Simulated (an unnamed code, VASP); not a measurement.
# One calculation of Na, two programs

Contents of INCAR:

```
PREC = Accurate
ENCUT = 520
EDIFF = 1E-6
ISMEAR = 0
SIGMA = 0.15
LREAL = False
LASPH = True
NELM = 60
ALGO = Fast
ISIF = 2
LWAVE = False
LCHARG = False
GGA = PS
NBANDS = 10
```

Contents of KPOINTS:

```
Automatic mesh
0
Gamma
  16 16 16
```

File POSCAR:

```
Na
1.0
   -1.8014500000      1.8014500000      2.7427000000
    1.8014500000     -1.8014500000      2.7427000000
    1.8014500000      1.8014500000     -2.7427000000
Na
1
Direct
    0.0000000000      0.0000000000      0.0000000000
```

Input for the unnamed code:

```yaml
crystal:
  lattice:
    - [-1.80145, 1.80145, 2.7427]
    - [1.80145, -1.80145, 2.7427]
    - [1.80145, 1.80145, -2.7427]
  atoms:
    - { symbol: Na, position: [0.0, 0.0, 0.0] }
basis:
  ecutwfc: 520.0
kpoints:
  mp_grid: { grid: [16, 16, 16] }
hamiltonian:
  xc: pbesol
scf:
  occupations: { method: gaussian, width: 0.15 }
output:
  forces: true
  stress: true
  eigenvalues: true
```

Alike in both runs: task single point; functional PBEsol; k mesh 16 × 16 × 16; occupations gaussian, width 0.15 eV; no spin polarisation.

|  | VASP | unnamed code |
| --- | --- | --- |
| version | VASP 6.6.1 | unnamed code |
| potentials or method | VASP PAW PBE potentials, release 64 (Na_pv) | scalar-relativistic, plane waves, PAW |
| plane-wave cutoff (eV) | 520 | 520 |
| valence electrons in the cell | 7 | 9 |

|  | VASP | unnamed code | unnamed code less VASP |
| --- | --- | --- | --- |
| gap on the k mesh at the Fermi level (eV) | none | none | - |
| pressure (GPa) | 0.3 | 0.2 | -0.09 |
| traceless stress, the component that is largest in VASP (GPa) | -0.20 | -0.19 | +0.002 |

VASP's potentials were made for PBE, not for PBEsol. A gap of «none» marks a metal or a gap that the smearing closes. The functional is the same, so the differences come from potentials, cutoffs and numerics. VASP's potentials hold 7 valence electrons a cell and the unnamed code's 9, so a difference there can come from the potentials and not from the codes.

Run times:

|  | unnamed code | VASP |
| --- | --- | --- |
| wall time | 6.7 s | not given |
| run on | 1 thread | 1 core |
| processor | Arm Neoverse V1 | AMD EPYC 7R43 (Zen 3) |
| launch command | `dft run input.yaml --threads 1 --pin off --max-ram 2048MiB --backend cpu --events-out ev --progress --plain --runs-dir out` | `mpirun -np 1 vasp_std > vasp.out` |

Each run was timed once on a shared host, so it is rough. A time includes anything else that the run computed. The unnamed code was a development build. These times show the scale of the cost.
